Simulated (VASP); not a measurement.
# CdSb2C (P3m1) in VASP: single point with PBE

Aim: the single point of CdSb2C with PBE.

All numbers are computed with VASP 6.6.1; they aren't measurements. Logs are shortened: lines on timing, memory, paths and dates and some standing lists are left out, and cuts for length are marked.

### Step 1. The cell of the first run

It takes space group P3m1 (No. 156, trigonal). Conventional cell: a = 3.884 Å, b = 3.884 Å, c = 7.383 Å, α = 90.00°, β = 90.00°, γ = 120.00°. Within 3.7 Å of Cd (site symmetry 3m) lie 4 Sb at 2.79 to 2.82 Å. C (site symmetry 3m) has 4 Sb at 2.18 to 2.35 Å within 2.9 Å. Sb (site symmetry 3m) has 3 C at 2.35 Å and 1 Cd at 2.79 Å within 3.1 Å. Within 2.9 Å of Sb (site symmetry 3m) lie 1 C at 2.18 Å and 3 Cd at 2.82 Å.

### Step 2. Single point, PBE

Input file INCAR:

```
SYSTEM = CdSb2C
PREC = Accurate
ENCUT = 600
EDIFF = 1E-6
ISMEAR = 0
SIGMA = 0.001
LREAL = .False.
LASPH = .True.
NELM = 120
ALGO = Normal
ISIF = 2
LWAVE = .False.
LCHARG = .False.
GGA = PE
NBANDS = 21
GGA_COMPAT = .False.
```

Input file KPOINTS:

```
Automatic mesh
0
Gamma
  6 6 2
  0 0 0
```

Input file POSCAR:

```
CdSb2C
1.0
    3.8836111670      0.0000000000      0.0000000000
   -1.9418055835      3.3633059290      0.0000000000
    0.0000000000      0.0000000000      7.3834847372
Cd C Sb
1 1 2
Direct
    0.3333333333      0.6666666667      0.0322846902
    0.6666666667      0.3333333333      0.5058247428
    0.3333333333      0.6666666667      0.4101986063
    0.6666666667      0.3333333333      0.8016919608
```

Potentials or basis: VASP PAW PBE potentials, release 64 (Cd, C, Sb).

Command:

```sh
$ cat potpaw_PBE.64/Cd/POTCAR potpaw_PBE.64/C/POTCAR potpaw_PBE.64/Sb/POTCAR > POTCAR
$ mpirun -np 1 vasp_std > vasp.out
```

OUTCAR:

```text
SYSTEM = CdSb2C
   PREC = Accurate
   ENCUT = 600
   EDIFF = 1E-6
   ISMEAR = 0
   LREAL = .False.
   LASPH = .True.
   NELM = 120
   ISIF = 2
   GGA = PE

 ion  position               nearest neighbor table
   1  0.333  0.667  0.032-   3 2.79   4 2.82   4 2.82   4 2.82
   2  0.667  0.333  0.506-   4 2.18   3 2.35   3 2.35   3 2.35
   3  0.333  0.667  0.410-   2 2.35   2 2.35   2 2.35   1 2.79   4 3.66   4 3.66   4 3.66
   4  0.667  0.333  0.802-   2 2.18   1 2.82   1 2.82   1 2.82   3 3.66   3 3.66   3 3.66

  LATTYP: Found a hexagonal cell.
 ALAT       =     3.8836111670
 C/A-ratio  =     1.9011905208

  Lattice vectors:

 A1 = (   3.8836111670,   0.0000000000,   0.0000000000)
 A2 = (  -1.9418055835,   3.3633059290,   0.0000000000)
 A3 = (   0.0000000000,   0.0000000000,   7.3834847372)

Analysis of symmetry for initial positions (statically):
=====================================================================
 Subroutine PRICEL returns:
 Original cell was already a primitive cell.

 Routine SETGRP: Setting up the symmetry group for a
 hexagonal supercell.

 Subroutine GETGRP returns: Found  6 space group operations
 (whereof  6 operations were pure point group operations)
 out of a pool of 24 trial point group operations.

The static configuration has the point symmetry C_3v.

Analysis of symmetry for dynamics (positions and initial velocities):
=====================================================================
 Subroutine PRICEL returns:
 Original cell was already a primitive cell.

 Routine SETGRP: Setting up the symmetry group for a
 hexagonal supercell.

 Subroutine GETGRP returns: Found  6 space group operations
 (whereof  6 operations were pure point group operations)
 out of a pool of 24 trial point group operations.

The dynamic configuration has the point symmetry C_3v.

 Subroutine INISYM returns: Found  6 space group operations
 (whereof  6 operations are pure point group operations),
 and found     1 'primitive' translations

----------------------------------------------------------------------------------------

                                     Primitive cell

  volume of cell :      96.4414

  direct lattice vectors                    reciprocal lattice vectors
     3.883611167  0.000000000  0.000000000     0.257492307  0.148663253  0.000000000
    -1.941805584  3.363305929  0.000000000     0.000000000  0.297326506  0.000000000
     0.000000000  0.000000000  7.383484737     0.000000000  0.000000000  0.135437403

  length of vectors
     3.883611167  3.883611167  7.383484737     0.297326506  0.297326506  0.135437403

  position of ions in fractional coordinates (direct lattice)
     0.333333333  0.666666667  0.032284690
     0.666666667  0.333333333  0.505824743
     0.333333333  0.666666667  0.410198606
     0.666666667  0.333333333  0.801691961

  ion indices of the primitive-cell ions
   primitive index   ion index
                 1           1
                 2           2
                 3           3
                 4           4

----------------------------------------------------------------------------------------

 KPOINTS: Automatic mesh

Automatic generation of k-mesh.
 Grid dimensions read from file:
 generate k-points for:    6    6    2

 Generating k-lattice:

  Cartesian coordinates                     Fractional coordinates (reciprocal lattice)
     0.042915385  0.024777209  0.000000000     0.166666667  0.000000000  0.000000000
     0.000000000  0.049554418  0.000000000     0.000000000  0.166666667  0.000000000
     0.000000000  0.000000000  0.067718702     0.000000000  0.000000000  0.500000000

  Length of vectors
     0.049554418  0.049554418  0.067718702

  Shift w.r.t. Gamma in fractional coordinates (k-lattice)
     0.000000000  0.000000000  0.000000000

 Subroutine IBZKPT returns following result:
 ===========================================

 Found     14 irreducible k-points:

 Following reciprocal coordinates:
            Coordinates               Weight
  0.000000  0.000000  0.000000      1.000000
  0.166667 -0.000000  0.000000      6.000000
  0.333333  0.000000  0.000000      6.000000
  0.500000  0.000000  0.000000      3.000000
  0.166667  0.166667  0.000000      6.000000
  0.333333  0.166667  0.000000     12.000000
  0.333333  0.333333  0.000000      2.000000
  0.000000  0.000000  0.500000      1.000000
  0.166667 -0.000000  0.500000      6.000000
  0.333333  0.000000  0.500000      6.000000
  0.500000  0.000000  0.500000      3.000000
  0.166667  0.166667  0.500000      6.000000
  0.333333  0.166667  0.500000     12.000000
  0.333333  0.333333  0.500000      2.000000
   k-points           NKPTS =     14   k-points in BZ     NKDIM =     14   number of bands    NBANDS=     21
   number of dos      NEDOS =    301   number of ions     NIONS =      4
   total plane-waves  NPLWV =  61440
   dimension x,y,z NGX =    32 NGY =   32 NGZ =   60
   dimension x,y,z NGXF=    64 NGYF=   64 NGZF=  120
   ions per type =               1   1   2
   NGX,Y,Z   is equivalent  to a cutoff of  13.70, 13.70, 13.51 a.u.
   NGXF,Y,Z  is equivalent  to a cutoff of  27.40, 27.40, 27.02 a.u.
 SYSTEM =  CdSb2C
   PREC   = accura    normal or accurate (medium, high low for compatibility)
   ISTART =      0    job   : 0-new  1-cont  2-samecut
   ICHARG =      2    charge: 1-file 2-atom 10-const
   ISPIN  =      1    spin polarized calculation?
   LNONCOLLINEAR =      F non collinear calculations
   LSORBIT =      F    spin-orbit coupling
   LASPH  =      T    aspherical Exc in radial PAW
   ENCUT  =  600.0 eV  44.10 Ry    6.64 a.u.   7.76  7.76 14.75*2*pi/ulx,y,z
   NELM   =    120;   NELMIN=  2; NELMDL= -5     # of ELM steps
   EDIFF  = 0.1E-05   stopping-criterion for ELM
   LREAL  =      F    real-space projection
   EDIFFG = 0.1E-04   stopping-criterion for IOM
   NSW    =      0    number of steps for IOM
   IBRION =     -1    ionic relax: 0-MD 1-quasi-New 2-CG
   NFREE  =      0    steps in history (QN), initial steepest desc. (CG)
   ISIF   =      2    stress and relaxation
   ISYM   =      2    0-nonsym 1-usesym 2-fastsym
   POTIM  = 0.5000    time-step for ionic-motion
   TEBEG  =    0.0;   TEEND  =   0.0 temperature during run
   PSTRESS=    0.0 pullay stress
   NELECT =      26.0000    total number of electrons
   NUPDOWN=      -1.0000    fix difference up-down
   EMIN   =  10.00;   EMAX   =-10.00  energy-range for DOS
   EFERMI =   0.00;   METHOD = LEGACY
   ISMEAR =     0;   SIGMA  =   0.00  broadening in eV -4-tet -1-fermi 0-gaus
   EFERMI_NEDOS =   21; number of points for ismear=-14 and -15
   IALGO  =     38    algorithm
   IMIX   =      4    mixing-type and parameters
     AMIX     =   0.40;   BMIX     =  1.00
     AMIX_MAG =   1.60;   BMIX_MAG =  1.00
  volume/ion in A,a.u.               =      24.11       162.70
  Fermi-wavevector in a.u.,A,eV,Ry     =   1.057576  1.998528 15.217658  1.118466
  Thomas-Fermi vector in A             =   2.192854
   LORBIT       =      0    0 simple, 1 ext, 2 COOP (PROOUT), +10 PAW based schemes
   GGA     = PE    functional components
   LHFCALC =     F    Hartree Fock is set to
   AEXX    =    0.0000 exact exchange contribution
   IVDW    =     0    specifies the selected vdW correction
   LEPSILON=     F    determine dielectric tensor
   LRPA    =     F    only Hartree local field effects (RPA)
 non-spin polarized calculation
 Gauss-broadening in eV      SIGMA  =   0.00
  energy-cutoff  :      600.00
  volume of cell :       96.44
 maximum number of plane-waves:      3263
 NGX is ok and might be reduce to    32
   NGX = 15   NGY = 15   NGZ = 29

 number of electron      26.0000001 magnetization

 Free energy of the ion-electron system (eV)
  ---------------------------------------------------
  ext. energy  EPLUGINS =         0.00000000
  ---------------------------------------------------
  free energy    TOTEN  =       -14.71439532 eV

  energy without entropy =      -14.71436588  energy(sigma->0) =      -14.71438060

 E-fermi :   5.5921     XC(G=0):  -9.6599

 val. band max:        5.5913760681   @ k =   0.1667  -0.0000   0.0000
 cond. band min:       5.7688773037   @ k =   0.3333   0.1667   0.5000
 fundamental gap:      0.1775012357
 Fermi energy:         5.5920601384

 k-point     1 :       0.0000    0.0000    0.0000
  band No.  band energies     occupation
      1      -8.2937      2.00000
      2      -5.0030      2.00000
      3      -3.7361      2.00000
      4      -3.6795      2.00000
      5      -3.6795      2.00000
      6      -3.5402      2.00000
[... 13 lines left out ...]
     20      12.2364      0.00000
     21      12.2364      0.00000

 k-point     2 :       0.1667   -0.0000    0.0000
  band No.  band energies     occupation
      1      -8.0126      2.00000
      2      -4.8557      2.00000
      3      -3.7488      2.00000
      4      -3.6529      2.00000
      5      -3.6279      2.00000
      6      -3.5289      2.00000
[... 13 lines left out ...]
     20      11.7397      0.00000
     21      12.3498      0.00000

 k-point     3 :       0.3333    0.0000    0.0000
  band No.  band energies     occupation
      1      -7.2540      2.00000
      2      -4.6456      2.00000
      3      -3.8466      2.00000
      4      -3.6558      2.00000
      5      -3.6403      2.00000
      6      -3.4624      2.00000
[... 13 lines left out ...]
     20      11.0340      0.00000
     21      12.4650      0.00000

 k-point     4 :       0.5000    0.0000    0.0000
  band No.  band energies     occupation
      1      -6.6277      2.00000
      2      -4.6255      2.00000
      3      -4.2049      2.00000
      4      -3.6894      2.00000
      5      -3.6457      2.00000
      6      -3.4156      2.00000
[... 13 lines left out ...]
     20      11.3973      0.00000
     21      12.1517      0.00000

 k-point     5 :       0.1667    0.1667    0.0000
  band No.  band energies     occupation
      1      -7.4853      2.00000
      2      -4.6819      2.00000
      3      -3.7871      2.00000
      4      -3.6627      2.00000
      5      -3.6093      2.00000
      6      -3.5077      2.00000
[... 13 lines left out ...]
     20      11.3733      0.00000
     21      12.1691      0.00000

 k-point     6 :       0.3333    0.1667    0.0000
  band No.  band energies     occupation
      1      -6.6727      2.00000
      2      -4.5981      2.00000
      3      -4.1039      2.00000
      4      -3.6915      2.00000
      5      -3.6221      2.00000
      6      -3.4679      2.00000
[... 13 lines left out ...]
     20      11.5922      0.00000
     21      11.9394      0.00000

 k-point     7 :       0.3333    0.3333    0.0000
  band No.  band energies     occupation
      1      -6.2625      2.00000
      2      -4.6412      2.00000
      3      -4.2983      2.00000
      4      -3.7275      2.00000
      5      -3.5449      2.00000
      6      -3.5287      2.00000
[... 13 lines left out ...]
     20      11.8844      0.00000
     21      11.9703      0.00000

 k-point     8 :       0.0000    0.0000    0.5000
  band No.  band energies     occupation
      1      -8.2408      2.00000
      2      -5.3496      2.00000
      3      -3.8184      2.00000
      4      -3.6799      2.00000
      5      -3.6799      2.00000
      6      -3.5407      2.00000
[... 13 lines left out ...]
     20      11.7406      0.00000
     21      11.7406      0.00000

 k-point     9 :       0.1667   -0.0000    0.5000
  band No.  band energies     occupation
      1      -7.9629      2.00000
      2      -5.1453      2.00000
      3      -3.8419      2.00000
      4      -3.6540      2.00000
      5      -3.6167      2.00000
      6      -3.5293      2.00000
[... 13 lines left out ...]
     20      12.2994      0.00000
     21      12.4361      0.00000

 k-point    10 :       0.3333    0.0000    0.5000
  band No.  band energies     occupation
      1      -7.2165      2.00000
      2      -4.7809      2.00000
      3      -3.8987      2.00000
      4      -3.6427      2.00000
      5      -3.6398      2.00000
      6      -3.4624      2.00000
[... 13 lines left out ...]
     20      12.0109      0.00000
     21      12.2550      0.00000

 k-point    11 :       0.5000    0.0000    0.5000
  band No.  band energies     occupation
      1      -6.6113      2.00000
      2      -4.6876      2.00000
      3      -4.0824      2.00000
      4      -3.6608      2.00000
      5      -3.6487      2.00000
      6      -3.4156      2.00000
[... 13 lines left out ...]
     20      12.0202      0.00000
     21      12.2563      0.00000

 k-point    12 :       0.1667    0.1667    0.5000
  band No.  band energies     occupation
      1      -7.4432      2.00000
      2      -4.8571      2.00000
      3      -3.8678      2.00000
      4      -3.6622      2.00000
      5      -3.6000      2.00000
      6      -3.5206      2.00000
[... 13 lines left out ...]
     20      11.3190      0.00000
     21      12.5990      0.00000

 k-point    13 :       0.3333    0.1667    0.5000
  band No.  band energies     occupation
      1      -6.6540      2.00000
      2      -4.6456      2.00000
      3      -4.0259      2.00000
      4      -3.6975      2.00000
      5      -3.6065      2.00000
      6      -3.4692      2.00000
[... 13 lines left out ...]
     20      11.2655      0.00000
     21      12.5942      0.00000

 k-point    14 :       0.3333    0.3333    0.5000
  band No.  band energies     occupation
      1      -6.2717      2.00000
      2      -4.5597      2.00000
      3      -4.2327      2.00000
      4      -3.7366      2.00000
      5      -3.5381      2.00000
      6      -3.5286      2.00000
[... 13 lines left out ...]
     20      12.2521      0.00000
     21      12.5163      0.00000

------------------------ aborting loop because EDIFF is reached ----------------------------------------

  FORCE on cell =-STRESS in cart. coord.  units (eV):
  Direction    XX          YY          ZZ          XY          YZ          ZX
  --------------------------------------------------------------------------------------
  -------------------------------------------------------------------------------------
  Total        0.8458783      0.8458783      0.9723921      0.0000000      0.0000000      0.0000000
  in kB       14.0525444     14.0525444     16.1543141      0.0000000      0.0000000      0.0000000
  external PRESSURE =      14.7531343 kB  Pullay stress =       0.0000000 kB

 VOLUME and BASIS-vectors are now :
 -----------------------------------------------------------------------------
  energy-cutoff  :      600.00
  volume of cell :       96.44
      direct lattice vectors                 reciprocal lattice vectors
     3.883611167  0.000000000  0.000000000     0.257492307  0.148663253  0.000000000
    -1.941805584  3.363305929  0.000000000     0.000000000  0.297326506  0.000000000
     0.000000000  0.000000000  7.383484737     0.000000000  0.000000000  0.135437403

 POSITION                                       TOTAL-FORCE (eV/Angst)
 -----------------------------------------------------------------------------------
     -0.00000      2.24220      0.23837         0.000000      0.000000      0.071484
      1.94181      1.12110      3.73475         0.000000     -0.000000     -0.361351
     -0.00000      2.24220      3.02870        -0.000000      0.000000      0.291941
      1.94181      1.12110      5.91928        -0.000000     -0.000000     -0.002074
 -----------------------------------------------------------------------------------
    total drift:                               -0.000000      0.000000      0.001083

  FREE ENERGIE OF THE ION-ELECTRON SYSTEM (eV)
  ---------------------------------------------------
  free  energy   TOTEN  =       -14.7143953240 eV

  energy  without entropy=      -14.7143658788  energy(sigma->0) =      -14.71438060
```

It took 30 s on 1 thread of Intel Xeon 8481C, shared host; peak memory 0.25 GiB.

What came out:

| Quantity | Value |
| --- | --- |
| Free energy | -14.7144 eV |
| Pressure | 1.5 GPa |
| Largest force | 0.361 eV/Å |
| Band gap on the k mesh | zero (bands 13 and 14 overlap by 1.57 eV) |

Forces in eV/Å, atoms in the order of the input:
```
Cd   0.000  0.000  0.071
C    0.000  0.000 -0.361
Sb   0.000  0.000  0.292
Sb   0.000  0.000 -0.002
```

Stress tensor (GPa, compression positive):
```
1.41 0.00 0.00
0.00 1.41 0.00
0.00 0.00 1.62
```

Caveat: the k points lie up to 0.43 Å⁻¹ apart, too coarse for converged energies and pressures of a metal; spin-orbit coupling is left out, which moves the levels of the heavy elements.

The gap in the log of VASP goes by the Fermi energy; the results here count the filled bands.